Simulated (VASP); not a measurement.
Wanted: the native input for a VASP 6.6.1 run.

```
Task                   : single point
Functional             : PBE
Potentials or basis    : VASP PAW PBE potentials, release 64 (V_sv)
Cutoff                 : 500 eV
k mesh                 : 13 × 7 × 13
Occupations            : gaussian, width 0.1 eV
Spin                   : collinear spin, zero start
Starting moments       : [0.0, 0.0] μB
Dipole correction      : no
Further INCAR settings : ALGO = Normal; EDIFF = 1e-06; NBANDS = 24; ISYM = 0
```

The structure of V lies in POSCAR:

```
V
1.0
   -1.5129400000      1.5129400000      1.5129400000
    3.0258800000     -3.0258800000      3.0258800000
    1.5129400000      1.5129400000     -1.5129400000
V
2
Direct
    0.0000000000      0.0000000000      0.0000000000
    0.0000000000      0.5000000000      0.0000000000
```

The input as run:

INCAR

```
PREC = Accurate
ENCUT = 500
EDIFF = 1E-6
ISMEAR = 0
SIGMA = 0.1
LREAL = F
LASPH = T
NELM = 200
ALGO = Normal
ISIF = 2
LWAVE = F
LCHARG = F
ISPIN = 2
MAGMOM = 0 0
LORBIT = 11
LMAXMIX = 4
GGA = PE
ISYM = 0
NBANDS = 24
GGA_COMPAT = F
```

KPOINTS

```
regular mesh
0
Gamma
  13 7 13
```

Potentials or basis: VASP PAW PBE potentials, release 64 (V_sv).

The run is started by

```console
$ cat potpaw_PBE.64/V_sv/POTCAR > POTCAR
$ mpirun -np 1 vasp_std > vasp.out
```

It gave:

- Pressure: -4.9 GPa
- Band gap on the k mesh: zero (filled and empty bands overlap)
- Net moment: 0.00 μB per cell
- Valence electrons inside the program's atomic spheres: V 11.60

Caveat: the cell stands under tension; no moment was typed at the start, so none could form.

It took 18 min on 1 thread of Intel Xeon 8259CL (shared host), peak memory 0.55 GiB.
